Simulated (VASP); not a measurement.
A run of VASP 6.6.1 is set up as follows.

The input INCAR:

```
PREC     = Accurate       # precision mode
ENCUT    = 520            # plane-wave cutoff, eV
EDIFF    = 1E-7           # SCF threshold, eV
ISMEAR   = -1             # smearing method
SIGMA    = 0.03           # smearing width, eV
LREAL    = False          # projectors in reciprocal space
LASPH    = True           # aspherical terms in the spheres
NELM     = 80             # most SCF steps
ALGO     = Normal         # electronic algorithm
ISIF     = 2              # what is computed and relaxed
LWAVE    = False          # write WAVECAR
LCHARG   = False          # write CHGCAR
GGA      = PS             # functional
NBANDS   = 33             # bands
```

The input KPOINTS:

```
Automatic mesh
0
Gamma
  4 4 6
```

POSCAR

```
CdO2
1.0
    4.8060113644      0.0000000000      0.0000000000
    0.0000000000      4.8460719484      0.0000000000
    0.0000000000      0.0000000000      3.3377187969
Cd O
2 4
Direct
    0.5000000000      0.5000000000      0.5000000000
    0.0000000000      0.0000000000      0.0000000000
    0.8140806776      0.1841661880      0.5000000000
    0.1859193224      0.8158338120      0.5000000000
    0.3140806776      0.3158338120      0.0000000000
    0.6859193224      0.6841661880      0.0000000000
```

Potentials or basis: VASP PAW PBE potentials, release 64 (Cd, O).

Run with:

```console
$ cat potpaw_PBE.64/Cd/POTCAR potpaw_PBE.64/O/POTCAR > POTCAR
$ mpirun -np 1 vasp_std > vasp.out
```

(1) Predict the pressure.

(2) What does it give for the band gap on the k mesh?

Results:

(1) 2.7 GPa.

(2) zero (bands 24 and 25 overlap by 0.88 eV).

Caveat: the PAW data sets were made with another functional, which shifts forces and pressure a little.

Run time: the PBEsol single point behind this (6 atoms in its input) needed 42 s of wall time on one MPI rank of Intel Xeon 6975P-C (Granite Rapids). The host was shared, so the time is rough.
